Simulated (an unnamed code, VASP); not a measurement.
# CO2 in VASP and in the unnamed code

```
O C
1.0
    -1.97473    1.97473    3.01406
     1.97473   -1.97473    3.01406
     1.97473    1.97473   -3.01406
O C
4 2
Direct
  0.87500 0.95980 0.58480
  0.37500 0.29020 0.41520
  0.04020 0.62500 0.91520
  0.70980 0.12500 0.08480
  0.00000 0.00000 0.00000
  0.75000 0.25000 0.50000
```

Alike in both runs: task relaxation of cell and atoms; functional PBE; k mesh 9 × 9 × 9; occupations fermi-dirac, width 0.05 eV; no spin polarisation.

```csv
,VASP,unnamed code
version,VASP 6.6.1,unnamed code
potentials or method,"VASP PAW PBE potentials, release 64 (O, C)",unnamed-code PAW
plane-wave cutoff (eV),600,420
valence electrons in the cell,32,32
```

VASP gave:

| Item | Value |
| --- | --- |
| gap on the k mesh at the Fermi level, each at its own relaxed structure (eV) | 7.64 |
| relaxed volume (Å³/atom) | 7.85 |
| relaxed length of the cell vector where the two differ most in proportion (Å) | 4.102 |

Question: Estimate the unnamed code's values.

Answer: gap on the k mesh at the Fermi level, each at its own relaxed structure (eV): 7.71; relaxed volume (Å³/atom): 7.84; relaxed length of the cell vector where the two differ most in proportion (Å): 4.100.

Noted on the unnamed code's run: Pulay correction over one GPa; odd divisions of the mesh miss points on the zone boundary, where band edges often lie, so the gap on the mesh can be too wide; the plane-wave basis is chosen anew once the cell has moved, so the energies of steps on either side of that aren't comparable.

How long it took:

- unnamed code: 18 s of wall time on 2 threads of an Intel Xeon at 2.7 GHz, started by `dft run input.yaml --threads 2 --pin off --max-ram 5632MiB --backend cpu --events-out ev --progress --plain --runs-dir out`.

Each run was timed once on a host shared with other jobs, which can slow it. The unnamed code's time covers its whole relaxation, of 4 steps. The unnamed code was a development build.
